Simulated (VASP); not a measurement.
Crystal: C.

```
CELL_PARAMETERS angstrom
0.00000 1.78578 1.78578
1.78578 0.00000 1.78578
1.78578 1.78578 0.00000
ATOMIC_POSITIONS crystal
C 0.00000 0.00000 0.00000
C 0.25000 0.25000 0.25000
```

Base run:

* Program: VASP 6.6.1
* Functional: PBEsol
* Potentials or basis: VASP PAW PBE potentials, release 64 (C)
* Cutoff: 520 eV
* k mesh: 13 × 13 × 13
* Occupations: fermi-dirac, width 0.05 eV
* Spin: no spin polarisation

Its results: band gap on the k mesh 4.00 eV, indirect (least direct gap 5.53 eV); pressure -5.5 GPa.

Q: The run is repeated on the same cell with these changes: potentials or basis from VASP PAW PBE potentials, release 64 (C) to VASP PAW PBE potentials, release 64 (C_h); cutoff from 520 eV to 910 eV. What comes out?

A: Band gap on the k mesh 4.01 eV, indirect (least direct gap 5.53 eV); pressure -6.6 GPa.

Caveats: the PAW data sets were made with another functional, which shifts forces and pressure a little; the cutoff is under 1.25 times the usual one of these potentials, so pressure, stress and relaxed cells hold a basis-set (Pulay) error (some runs).

A k mesh can miss the band edges.

Of two timed runs behind this (inputs of 2 atoms), the shorter took 7.3 s of wall time and the longer 12 s, on one MPI rank of AMD EPYC 9R45 (Zen 5) or Intel Xeon Platinum 8559C (Emerald Rapids). Launch command: `mpirun -np 1 vasp_std > vasp.out`. The hosts were shared with other jobs.
